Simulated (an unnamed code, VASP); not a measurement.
# BeTe: VASP beside the unnamed code

```
Be Te
1.0
     0.00000    2.80277    2.80277
     2.80277    0.00000    2.80277
     2.80277    2.80277    0.00000
Be Te
1 1
Direct
  0.00000 0.00000 0.00000
  0.75000 0.75000 0.75000
```

Alike in both runs: functional PBEsol; k mesh 14 × 14 × 14; occupations fermi-dirac, width 0.1 eV; no spin polarisation.

The unnamed code relaxed the structure, and its values are those at the end. VASP's run is a single point on that final structure, the one shown.

```csv
,VASP,unnamed code
version,VASP 6.6.1,unnamed code
potentials or method,"VASP PAW PBE potentials, release 64 (Be, Te)","PAW with the unnamed code's default frozen-core files, scalar-relativistic"
plane-wave cutoff (eV),520,420
valence electrons in the cell,8,18
```

|  | VASP | unnamed code | unnamed code less VASP |
| --- | --- | --- | --- |
| pressure (GPa) | 0.2 | 0.0 | -0.25 |

VASP's potentials were made for PBE, not for PBEsol. The functional is the same, so the differences come from potentials, cutoffs and numerics. VASP's potentials hold 8 valence electrons a cell and the unnamed code's 18, so a difference there can come from the potentials and not from the codes.

Spin-orbit coupling is off throughout.

Time and hardware:

|  | VASP | unnamed code |
| --- | --- | --- |
| wall time | not given | 12 s |
| run on | 1 core | 1 thread |
| processor | AMD EPYC 7R13 (Zen 3) | Intel Xeon 6975P-C (Granite Rapids) |
| launch command | `mpirun -np 1 vasp_std > vasp.out` | `dft run input.yaml --threads 1 --pin off --max-ram 2048MiB --backend cpu --events-out ev --progress --plain --runs-dir out` |

Each run was timed once on a shared host, so it is rough. The unnamed code's time covers its whole relaxation, of 4 steps. The unnamed code was a development build. These times show the scale of the cost.
